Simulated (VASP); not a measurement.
# SnGe7 (Amm2) in VASP: settings compared

SnGe7 is run at these levels: PBEsol, r2SCAN; tasks: single point.

All numbers are computed with VASP 6.6.1; they aren't measurements. Logs are shortened: lines on timing, memory, paths and dates and some standing lists are left out, and cuts for length are marked.

**1. The cell of the first run**

Symmetry: Amm2, No. 38, orthorhombic system. Conventional cell: a = 4.087 Å, b = 8.196 Å, c = 11.608 Å, α = 90.00°, β = 90.00°, γ = 90.00°. Within 3.3 Å of Ge (site symmetry mm2) lie 4 Ge at 2.51 to 2.52 Å. Within 3.3 Å of Ge (site symmetry m) lie 3 Ge at 2.47 to 2.48 Å and 1 Sn at 2.60 Å. Within 3.2 Å of Ge (site symmetry mm2) lie 2 Ge at 2.45 Å and 2 Sn at 2.58 Å. Within 3.3 Å of Ge (site symmetry mm2) lie 4 Ge at 2.47 to 2.51 Å. Ge (site symmetry m) has 4 Ge at 2.45 to 2.52 Å within 3.2 Å. Sn (site symmetry mm2) has 4 Ge at 2.58 to 2.60 Å within 3.4 Å.

**2. Single point, PBEsol**

The input, INCAR:

```
PREC = Accurate
ENCUT = 520
EDIFF = 1E-6
ISMEAR = 0
SIGMA = 0.01
LREAL = Auto
LASPH = True
NELM = 60
ALGO = Normal
ISIF = 2
LWAVE = False
LCHARG = True
GGA = PS
LELF = True
LVHAR = True
NBANDS = 126
LUSENCCL = False
```

The input, KPOINTS:

```
Automatic mesh
0
Gamma
  6 6 6
```

The input, POSCAR:

```
SnGe7
1.0
   -0.0074411318      5.7877207433      5.8038231445
    5.7877207433     -0.0074411318      5.8038231445
    5.7802796116      5.7802796116      0.0000000000
Ge Sn
14 2
Direct
    0.0006444155      0.0006444155     -0.0006444155
    0.0006444155      0.0006444155      0.4993555845
    0.0130690426      0.4952474779     -0.0041582603
    0.0130690426      0.4952474779      0.4958417397
    0.4952474779      0.0130690426     -0.0041582603
    0.4952474779      0.0130690426      0.4958417397
    0.4900230627      0.4900230627      0.0099769373
    0.4900230627      0.4900230627      0.5099769373
    0.1257851381      0.1257851381      0.1242148619
    0.1257851381      0.1257851381      0.6242148619
    0.1250535380      0.6249769720      0.1249847450
    0.1250535380      0.6249769720      0.6249847450
    0.6249769720      0.1250535380      0.1249847450
    0.6249769720      0.1250535380      0.6249847450
    0.6252003532      0.6252003532      0.1247996468
    0.6252003532      0.6252003532      0.6247996468
```

Potentials or basis: VASP PAW PBE potentials, release 64 (Ge_d, Sn_d).

The run is started by

```sh
$ cat potpaw_PBE.64/Ge_d/POTCAR potpaw_PBE.64/Sn_d/POTCAR > POTCAR
$ mpirun -np 1 vasp_std > vasp.out
```

OUTCAR:

```text
PREC = Accurate
   ENCUT = 520
   EDIFF = 1E-6
   ISMEAR = 0
   LREAL = Auto
   LASPH = True
   NELM = 60
   ISIF = 2
   GGA = PS

 ion  position               nearest neighbor table
   1  0.001  0.001  0.999-   9 2.51  10 2.51  11 2.52  13 2.52
   2  0.001  0.001  0.499-  10 2.51   9 2.51  12 2.52  14 2.52
   3  0.013  0.495  0.996-   9 2.47  12 2.48  11 2.48  15 2.60
   4  0.013  0.495  0.496-  10 2.47  11 2.48  12 2.48  16 2.60
   5  0.495  0.013  0.996-   9 2.47  14 2.48  13 2.48  15 2.60
   6  0.495  0.013  0.496-  10 2.47  13 2.48  14 2.48  16 2.60
[... 8 lines left out ...]
  15  0.625  0.625  0.125-   7 2.58   8 2.58   3 2.60   5 2.60
  16  0.625  0.625  0.625-   8 2.58   7 2.58   4 2.60   6 2.60

  LATTYP: Found a body centered orthorhombic cell.
 ALAT       =     8.1745498210
 B/A-ratio  =     1.0025746615
 C/A-ratio  =     1.4199737653

  Lattice vectors:

 A1 = (  -5.7877207434,   0.0074411317,   5.8038231445)
 A2 = (   5.7877207433,  -0.0074411318,   5.8038231445)
 A3 = (  -0.0074411317,   5.7877207434,  -5.8038231445)

Analysis of symmetry for initial positions (statically):
=====================================================================
 Subroutine PRICEL returns following result:

  LATTYP: Found a base centered orthorhombic cell.
 ALAT       =     8.1955965199
 B/A-ratio  =     1.4163272022
 C/A-ratio  =     0.4987159752

  Lattice vectors:

 A1 = (  -2.8975809375,   2.8975809376,  -5.8038231445)
 A2 = (  -2.8975809376,   2.8975809375,   5.8038231445)
 A3 = (   2.8901398058,   2.8901398058,   0.0000000000)

   2 primitive cells build up your supercell.

 Routine SETGRP: Setting up the symmetry group for a
 body centered orthorhombic supercell.

 Subroutine GETGRP returns: Found  4 space group operations
 (whereof  4 operations were pure point group operations)
 out of a pool of  8 trial point group operations.

The static configuration has the point symmetry C_2v.

Analysis of symmetry for dynamics (positions and initial velocities):
=====================================================================
 Subroutine PRICEL returns following result:

  LATTYP: Found a base centered orthorhombic cell.
 ALAT       =     8.1955965199
 B/A-ratio  =     1.4163272022
 C/A-ratio  =     0.4987159752

  Lattice vectors:

 A1 = (  -2.8975809375,   2.8975809376,  -5.8038231445)
 A2 = (  -2.8975809376,   2.8975809375,   5.8038231445)
 A3 = (   2.8901398058,   2.8901398058,   0.0000000000)

   2 primitive cells build up your supercell.

 Routine SETGRP: Setting up the symmetry group for a
 body centered orthorhombic supercell.

 Subroutine GETGRP returns: Found  4 space group operations
 (whereof  4 operations were pure point group operations)
 out of a pool of  8 trial point group operations.

The dynamic configuration has the point symmetry C_2v.

 Subroutine INISYM returns: Found  4 space group operations
 (whereof  4 operations are pure point group operations),
 and found     2 'primitive' translations

----------------------------------------------------------------------------------------

                                     Primitive cell

  volume of cell :     194.4145

  direct lattice vectors                    reciprocal lattice vectors
    -2.897580938  2.897580938 -5.803823144    -0.086278867  0.086278867 -0.086150110
    -2.897580938  2.897580938  5.803823144    -0.086278867  0.086278867  0.086150110
     2.890139806  2.890139806  0.000000000     0.173002012  0.173002012  0.000000000

  length of vectors
     7.104668442  7.104668442  4.087274911     0.149365080  0.149365080  0.244661791

  position of ions in fractional coordinates (direct lattice)
     0.999355585  0.000644415  0.000000000
     0.504752522  0.013069043  0.500000000
     0.986930957  0.495247478  0.500000000
     0.509976937  0.490023063  0.000000000
     0.874214862  0.125785138  0.500000000
     0.375023028  0.125053538  0.000000000
     0.874946462  0.624976972  0.000000000
     0.374799647  0.625200353  0.500000000

  ion indices of the primitive-cell ions
[... 48 lines left out ...]
   IMIX   =      4    mixing-type and parameters
     AMIX     =   0.40;   BMIX     =  1.00
     AMIX_MAG =   1.60;   BMIX_MAG =  1.00
  volume/ion in A,a.u.               =      24.30       164.00
  Fermi-wavevector in a.u.,A,eV,Ry     =   1.362191  2.574168 25.246482  1.855564
  Thomas-Fermi vector in A             =   2.488702
   LORBIT       =      0    0 simple, 1 ext, 2 COOP (PROOUT), +10 PAW based schemes
   GGA     = PS    functional components
   LHFCALC =     F    Hartree Fock is set to
   AEXX    =    0.0000 exact exchange contribution
   IVDW    =     0    specifies the selected vdW correction
   LEPSILON=     F    determine dielectric tensor
   LRPA    =     F    only Hartree local field effects (RPA)
 non-spin polarized calculation
 Gauss-broadening in eV      SIGMA  =   0.01
  energy-cutoff  :      520.00
  volume of cell :      388.83
 maximum number of plane-waves:     10494
 NGX is ok and might be reduce to    64
   NGX = 31   NGY = 31   NGZ = 31

 number of electron     223.9999965 magnetization

 Free energy of the ion-electron system (eV)
  ---------------------------------------------------
  ext. energy  EPLUGINS =         0.00000000
  ---------------------------------------------------
  free energy    TOTEN  =       -77.05646901 eV

  energy without entropy =      -77.05627131  energy(sigma->0) =      -77.05637016

 E-fermi :   4.8560     XC(G=0):  -9.9121

 val. band max:        4.8470279187   @ k =   0.1667   0.0000   0.0000
 cond. band min:       4.8562841095   @ k =   0.0000   0.0000   0.1667
 fundamental gap:      0.0092561908
 Fermi energy:         4.8560487809

 k-point     1 :       0.0000    0.0000    0.0000
  band No.  band energies     occupation
      1     -19.9827      2.00000
      2     -19.9788      2.00000
      3     -19.9703      2.00000
      4     -19.9660      2.00000
      5     -19.9607      2.00000
      6     -19.9573      2.00000
[... 116 lines left out ...]
    123       5.8363      0.00000
    124       7.3487      0.00000

 k-point     2 :       0.1667    0.0000    0.0000
  band No.  band energies     occupation
      1     -19.9828      2.00000
      2     -19.9798      2.00000
      3     -19.9715      2.00000
      4     -19.9674      2.00000
      5     -19.9618      2.00000
      6     -19.9585      2.00000
[... 2910 lines left out ...]
    123       8.2957      0.00000
    124       8.4861      0.00000

 [... further k-points ...]

 [bands above 124 left out]

------------------------ aborting loop because EDIFF is reached ----------------------------------------

  FORCE on cell =-STRESS in cart. coord.  units (eV):
  Direction    XX          YY          ZZ          XY          YZ          ZX
  --------------------------------------------------------------------------------------
  -------------------------------------------------------------------------------------
  Total       -0.1703486     -0.1703486     -0.1694377     -0.0028622      0.0000000      0.0000000
  in kB       -0.7019246     -0.7019246     -0.6981715     -0.0117937      0.0000000      0.0000000
  external PRESSURE =      -0.7006736 kB  Pullay stress =       0.0000000 kB

 VOLUME and BASIS-vectors are now :
 -----------------------------------------------------------------------------
  energy-cutoff  :      520.00
  volume of cell :      388.83
      direct lattice vectors                 reciprocal lattice vectors
    -0.007441132  5.787720743  5.803823144    -0.086278867  0.086278867  0.086150110
     5.787720743 -0.007441132  5.803823144     0.086278867 -0.086278867  0.086150110
     5.780279612  5.780279612  0.000000000     0.086501006  0.086501006 -0.086150110

 POSITION                                       TOTAL-FORCE (eV/Angst)
 -----------------------------------------------------------------------------------
      5.78028      5.78028      0.00748        -0.000000     -0.000000      0.001119
      2.89014      2.89014      0.00748        -0.000000     -0.000000      0.001119
      8.62250      5.82820      2.95018        -0.000820      0.000820      0.000146
      5.73236      2.93806      2.95018        -0.000820      0.000820      0.000146
      5.82820      8.62250      2.95018         0.000820     -0.000820      0.000146
      2.93806      5.73236      2.95018         0.000820     -0.000820      0.000146
[... 8 lines left out ...]
      4.33521      4.33521      7.25710        -0.000000     -0.000000      0.008786
      7.22535      7.22535      7.25710        -0.000000     -0.000000      0.008786
 -----------------------------------------------------------------------------------
    total drift:                                0.000000      0.000000      0.027482

  FREE ENERGIE OF THE ION-ELECTRON SYSTEM (eV)
  ---------------------------------------------------
  free  energy   TOTEN  =       -77.0564690086 eV

  energy  without entropy=      -77.0562713102  energy(sigma->0) =      -77.05637016
```

It took 12 min on 1 × NVIDIA H100 80GB with 1 thread of Intel Xeon Platinum 8481C at 2.70GHz (Sapphire Rapids), shared host; peak memory 2.4 GiB.

Results:

| Item | Value |
| --- | --- |
| Free energy | -77.0565 eV |
| Pressure | -0.1 GPa |
| Largest force | 0.009 eV/Å |
| Band gap on the k mesh | zero (filled and empty bands overlap) |

Forces in eV/Å, atoms in the order of the input:
```
Ge   0.000  0.000  0.001
Ge   0.000  0.000  0.001
Ge  -0.001  0.001  0.000
Ge  -0.001  0.001  0.000
Ge   0.001 -0.001  0.000
Ge   0.001 -0.001  0.000
Ge   0.000  0.000 -0.002
Ge   0.000  0.000 -0.002
Ge   0.000  0.000  0.001
Ge   0.000  0.000  0.001
Ge  -0.002  0.002 -0.005
Ge  -0.002  0.002 -0.005
Ge   0.002 -0.002 -0.005
Ge   0.002 -0.002 -0.005
Sn   0.000  0.000  0.009
Sn   0.000  0.000  0.009
```

Levels at points of the mesh, in eV from the Fermi level:
| k point | band 109 | band 110 | band 111 | band 112 | band 113 | band 114 | band 115 | band 116 |
| --- | --- | --- | --- | --- | --- | --- | --- | --- |
| (0.00, 0.00, 0.00) | -1.09 | -0.63 | -0.19 | -0.14 | 0.06 | 0.06 | 0.15 | 0.17 |
| (0.50, 0.00, 0.00) | -1.01 | -0.99 | -0.63 | -0.49 | 0.17 | 0.74 | 1.12 | 1.14 |
| (0.50, 0.50, 0.00) | -1.62 | -1.59 | -1.22 | -1.01 | 0.89 | 0.98 | 1.54 | 1.59 |
| (0.00, 0.00, 0.50) | -0.78 | -0.78 | -0.77 | -0.77 | 0.41 | 0.41 | 1.25 | 1.25 |
| (0.50, 0.00, 0.50) | -1.42 | -1.42 | -1.28 | -1.28 | 0.93 | 0.93 | 1.74 | 1.74 |

Caveat: semilocal functionals underestimate gaps, so a narrow gap can read as zero; the PAW data sets were made with another functional, which shifts forces and pressure a little; spin-orbit coupling is left out, which moves the levels of the heavy elements.

**3. Single point, PBEsol**

The input, INCAR:

```
SYSTEM = SnGe7
ALGO = Normal
EDIFF = 1E-6
ENCUT = 520
GGA = PS
ISIF = 2
ISMEAR = 0
LASPH = .True.
LCHARG = .False.
LREAL = Auto
LUSENCCL = .False.
LWAVE = .False.
NBANDS = 126
NELM = 60
PREC = Accurate
SIGMA = 0.1
```

The input, KPOINTS:

```
k-points
0
Gamma
  6 6 6
  0 0 0
```

The input, POSCAR:

```
SnGe7
1.0
   -0.0055255554      5.7897848215      5.8004018839
    5.7897848215     -0.0055255554      5.8004018839
    5.7842592662      5.7842592662      0.0000000000
Ge Sn
14 2
Direct
    0.0006947852      0.0006947852     -0.0006947852
    0.0006947852      0.0006947852      0.4993052148
    0.0131079946      0.4953380355     -0.0042230150
    0.0131079946      0.4953380355      0.4957769850
    0.4953380355      0.0131079946     -0.0042230150
    0.4953380355      0.0131079946      0.4957769850
    0.4901197723      0.4901197723      0.0098802277
    0.4901197723      0.4901197723      0.5098802277
    0.1257798533      0.1257798533      0.1242201467
    0.1257798533      0.1257798533      0.6242201467
    0.1249887366      0.6248972432      0.1250570101
    0.1249887366      0.6248972432      0.6250570101
    0.6248972432      0.1249887366      0.1250570101
    0.6248972432      0.1249887366      0.6250570101
    0.6250735793      0.6250735793      0.1249264207
    0.6250735793      0.6250735793      0.6249264207
```

Potentials or basis: VASP PAW PBE potentials, release 64 (Ge_d, Sn_d).

The run is started by

```sh
$ cat potpaw_PBE.64/Ge_d/POTCAR potpaw_PBE.64/Sn_d/POTCAR > POTCAR
$ mpirun -np 1 vasp_std > vasp.out
```

Run time: 14 min. Hardware: 1 × NVIDIA H100 80GB with 1 thread of Intel Xeon Platinum 8481C at 2.70GHz (Sapphire Rapids), shared host; peak memory 2.3 GiB.

Results (log left out):

```yaml
Free_energy: -77.0606 eV
Pressure: -0.1 GPa
Largest_force: 0.006 eV/Å
```

Forces on the atoms (eV/Å):
```
Ge   0.000  0.000 -0.001
Ge   0.000  0.000 -0.001
Ge   0.000  0.000 -0.001
Ge   0.000  0.000 -0.001
Ge   0.000  0.000 -0.001
Ge   0.000  0.000 -0.001
Ge   0.000  0.000 -0.001
Ge   0.000  0.000 -0.001
Ge   0.000  0.000  0.000
Ge   0.000  0.000  0.000
Ge  -0.002  0.002 -0.001
Ge  -0.002  0.002 -0.001
Ge   0.002 -0.002 -0.001
Ge   0.002 -0.002 -0.001
Sn   0.000  0.000  0.006
Sn   0.000  0.000  0.006
```

Levels at points of the mesh, in eV from the Fermi level:
```
           k point  band 110  band 111  band 112  band 113  band 114  band 115
(0.00, 0.00, 0.00)     -0.63     -0.19     -0.15      0.06      0.06      0.14
(0.50, 0.00, 0.00)     -1.00     -0.63     -0.50      0.16      0.73      1.12
(0.50, 0.50, 0.00)     -1.60     -1.22     -1.02      0.88      0.97      1.54
(0.00, 0.00, 0.50)     -0.79     -0.78     -0.78      0.41      0.41      1.25
(0.50, 0.00, 0.50)     -1.42     -1.29     -1.29      0.92      0.92      1.74
```

Caveat: the PAW data sets were made with another functional, which shifts forces and pressure a little; spin-orbit coupling is left out, which moves the levels of the heavy elements.

**4. Single point, PBEsol**

The input, INCAR:

```
PREC = Accurate
ENCUT = 520
EDIFF = 1E-6
ISMEAR = 0
SIGMA = 0.1
LREAL = Auto
LASPH = T
NELM = 80
ALGO = Normal
ISIF = 2
LWAVE = F
LCHARG = F
GGA = PS
NBANDS = 126
LUSENCCL = F
```

The input, KPOINTS:

```
regular mesh
0
Gamma
  6 6 6
```

POSCAR is that of step 3.

The run is started by

```sh
$ cat potpaw_PBE.64/Ge_d/POTCAR potpaw_PBE.64/Sn_d/POTCAR > POTCAR
$ mpirun -np 1 vasp_std > vasp.out
```

Wall time 7.3 min (1 × NVIDIA H100 80GB with 1 thread of Intel Xeon Platinum 8481C at 2.70GHz (Sapphire Rapids), shared host); peak memory 2.3 GiB.

Results (log left out):

```yaml
Free_energy: -77.0606 eV
Pressure: -0.1 GPa
Largest_force: 0.006 eV/Å
```

Forces in eV/Å, atoms in the order of the input:
```
Ge   0.000  0.000 -0.001
Ge   0.000  0.000 -0.001
Ge   0.000  0.000 -0.001
Ge   0.000  0.000 -0.001
Ge   0.000  0.000 -0.001
Ge   0.000  0.000 -0.001
Ge   0.000  0.000 -0.001
Ge   0.000  0.000 -0.001
Ge   0.000  0.000  0.000
Ge   0.000  0.000  0.000
Ge  -0.002  0.002 -0.001
Ge  -0.002  0.002 -0.001
Ge   0.002 -0.002 -0.001
Ge   0.002 -0.002 -0.001
Sn   0.000  0.000  0.006
Sn   0.000  0.000  0.006
```

Levels at points of the mesh, in eV from the Fermi level:
```tsv
k point	band 109	band 110	band 111	band 112	band 113	band 114	band 115	band 116
(0.00, 0.00, 0.00)	-1.09	-0.63	-0.19	-0.15	0.06	0.06	0.14	0.16
(0.50, 0.00, 0.00)	-1.01	-1.00	-0.63	-0.50	0.16	0.73	1.12	1.13
(0.50, 0.50, 0.00)	-1.62	-1.60	-1.22	-1.02	0.88	0.97	1.54	1.57
(0.00, 0.00, 0.50)	-0.79	-0.79	-0.78	-0.78	0.41	0.41	1.25	1.25
(0.50, 0.00, 0.50)	-1.42	-1.42	-1.29	-1.29	0.92	0.92	1.74	1.74
```

Caveat: the PAW data sets were made with another functional, which shifts forces and pressure a little; spin-orbit coupling is left out, which moves the levels of the heavy elements.

**5. Single point, r2SCAN**

POSCAR is that of step 4.

The input, INCAR.step1:

```
SYSTEM = SnGe7
PREC = Accurate ; ENCUT = 520
ISMEAR = 0 ; SIGMA = 0.1
LREAL = Auto ; LASPH = .TRUE.
NELM = 100 ; NBANDS = 126
GGA = PE ; ALGO = Normal
EDIFF = 1E-4 ; LWAVE = .TRUE.
LCHARG = .FALSE. ; LUSENCCL = .FALSE.
```

The input, INCAR.step2:

```
SYSTEM = SnGe7
PREC = Accurate ; ENCUT = 520
EDIFF = 1E-7 ; ISMEAR = 0
SIGMA = 0.1 ; LREAL = Auto
LASPH = .TRUE. ; NELM = 100
ALGO = Normal ; ISIF = 2
LWAVE = .FALSE. ; LCHARG = .TRUE.
METAGGA = R2SCAN ; LMIXTAU = .TRUE.
LELF = .TRUE. ; LVHAR = .TRUE.
NBANDS = 126 ; ISTART = 1
LUSENCCL = .FALSE.
```

The input, KPOINTS:

```
Automatic mesh
0
G
  6 6 6
  0 0 0
```

The run is started by

```sh
$ cat potpaw_PBE.64/Ge_d/POTCAR potpaw_PBE.64/Sn_d/POTCAR > POTCAR
$ cp INCAR.step1 INCAR
$ mpirun -np 1 vasp_std > vasp.out
$ cp INCAR.step2 INCAR
$ mpirun -np 1 vasp_std > vasp.out
```

It took 17 min on 1 × NVIDIA H100 80GB with 1 thread of Intel Xeon Platinum 8481C at 2.70GHz (Sapphire Rapids), shared host; peak memory 2.4 GiB.

It converged, with:

```yaml
Free_energy: -243.1119 eV
Pressure: 0.1 GPa
Largest_force: 0.046 eV/Å
```

Forces on the atoms (eV/Å):
```
Ge   0.000  0.000 -0.004
Ge   0.000  0.000 -0.004
Ge   0.016 -0.016 -0.003
Ge   0.016 -0.016 -0.003
Ge  -0.016  0.016 -0.003
Ge  -0.016  0.016 -0.003
Ge   0.000  0.000  0.033
Ge   0.000  0.000  0.033
Ge   0.000  0.000  0.022
Ge   0.000  0.000  0.022
Ge  -0.032  0.032 -0.006
Ge  -0.032  0.032 -0.006
Ge   0.032 -0.032 -0.006
Ge   0.032 -0.032 -0.006
Sn   0.000  0.000 -0.032
Sn   0.000  0.000 -0.032
```

Levels at points of the mesh, in eV from the Fermi level:
```tsv
k point	band 110	band 111	band 112	band 113	band 114	band 115
(0.00, 0.00, 0.00)	-0.41	-0.06	-0.04	-0.01	0.06	0.07
(0.50, 0.00, 0.00)	-1.16	-0.76	-0.62	0.32	0.93	1.30
(0.50, 0.50, 0.00)	-1.79	-1.38	-1.16	1.03	1.14	1.72
(0.00, 0.00, 0.50)	-0.93	-0.92	-0.92	0.59	0.59	1.44
(0.50, 0.00, 0.50)	-1.59	-1.45	-1.45	1.08	1.08	1.92
```

Caveat: the PAW data sets were made with another functional, which shifts forces and pressure a little; spin-orbit coupling is left out, which moves the levels of the heavy elements.

**6. The runs side by side**

```csv
level,cell,smearing,pressure (GPa),largest force (eV/Å)
PBEsol,"a = 8.196, b = 8.196, c = 8.175 Å, angles 60.1, 60.1, 60.0°, 16 atoms",gaussian 0.01 eV,-0.1,0.01
PBEsol,"a = 8.196, b = 8.196, c = 8.180 Å, angles 60.1, 60.1, 60.0°, 16 atoms",gaussian 0.1 eV,-0.1,0.01
r2SCAN,"a = 8.196, b = 8.196, c = 8.180 Å, angles 60.1, 60.1, 60.0°, 16 atoms",gaussian 0.1 eV,0.1,0.05
```

Alike in all rows: task single point; potentials or basis VASP PAW PBE potentials, release 64 (Ge_d, Sn_d); no spin polarisation; k mesh 6 × 6 × 6; cutoff (eV) 520.

Caveats: the PAW data sets were made with another functional, which shifts forces and pressure a little; spin-orbit coupling is left out, which moves the levels of the heavy elements; semilocal functionals underestimate gaps, so a narrow gap can read as zero (at least some runs).

Total energies depend on the potentials used, so only differences within one code and one set of settings carry meaning.
